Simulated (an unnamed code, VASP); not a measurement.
# BAs: VASP beside the unnamed code

The input INCAR:

```
  PREC = Accurate
  ENCUT = 420
  EDIFF = 1E-6
  ISMEAR = 0
  SIGMA = 0.04
  LREAL = False
  LASPH = True
  NELM = 120
  ALGO = Normal
  ISIF = 2
  LWAVE = False
  LCHARG = True
  LDIPOL = True
  IDIPOL = 3
  DIPOL = 0.5 0.5 0.660
  GGA = PS
  IVDW = 13
  LELF = True
  LVHAR = True
  LVACPOTAV = True
  NBANDS = 11
  GGA_COMPAT = False
  NELMDL = -8
```

File KPOINTS:

```
regular mesh
0
Gamma
  12 12 1
```

Contents of POSCAR:

```
BAs
1.0
    3.4109883559      0.0000000000      0.0000000000
   -1.7054941779      2.9540025682      0.0000000000
    0.0000000000      0.0000000000     21.8400000000
B As
1 1
Direct
    0.0000000000      0.0000000000      0.6599303127
    0.3333333333      0.6666666667      0.6600374940
```

Input for the unnamed code:

```yaml
crystal:
  lattice:
    - [3.4109883559, 0.0, 0.0]
    - [-1.7054941779, 2.9540025682, 0.0]
    - [0.0, 0.0, 21.84]
  atoms:
    - { symbol: B, position: [0.0, 0.0, 0.6599303127] }
    - { symbol: As, position: [0.3333333333, 0.6666666667, 0.660037494] }
basis:
  ecutwfc: 420
kpoints:
  mp_grid: { grid: [12, 12, 1] }
hamiltonian:
  xc: pbesol
  dispersion: d4
  pseudopotentials: { kind: paw, paw: { folder: soft_1 } }
scf:
  occupations: { method: gaussian, width: 0.04 }
  n_extra_bands: 6
  max_iter: 160
output:
  forces: true
  eigenvalues: true
efield:
  axis: 3
  dipole_correction: true
```

Alike in both runs: task single point; functional PBEsol; dispersion D4; k mesh 12 × 12 × 1; occupations gaussian, width 0.04 eV; no spin polarisation.

|  | VASP | unnamed code |
| --- | --- | --- |
| version | VASP 6.6.1 | unnamed code |
| potentials or method | VASP PAW PBE potentials, release 64 (B, As), cutoff 420 eV | scalar-relativistic, plane waves, PAW |
| valence electrons in the cell | 8 | 18 |

```tsv
	VASP	unnamed code	unnamed code less VASP
gap on the k mesh at the Fermi level (eV)	0.77	0.78	+0.010
least direct gap on the mesh (eV)	0.77	0.78	+0.010
```

VASP's potentials were made for PBE, not for PBEsol, and the unnamed code warns of the same on its side. VASP's potentials hold 8 valence electrons a cell and the unnamed code's 18, so a difference there can come from the potentials and not from the codes.

Time and hardware:

- unnamed code: 3.1 s of wall time on 2 threads of an Arm Neoverse V2, started by `dft run input.yaml --threads 2 --pin off --max-ram 5120MiB --backend cpu --events-out ev --progress --plain --runs-dir out`.

Each run was timed once on a shared host, so it is rough. A run may also have computed things that aren't shown. The unnamed code was a development build.
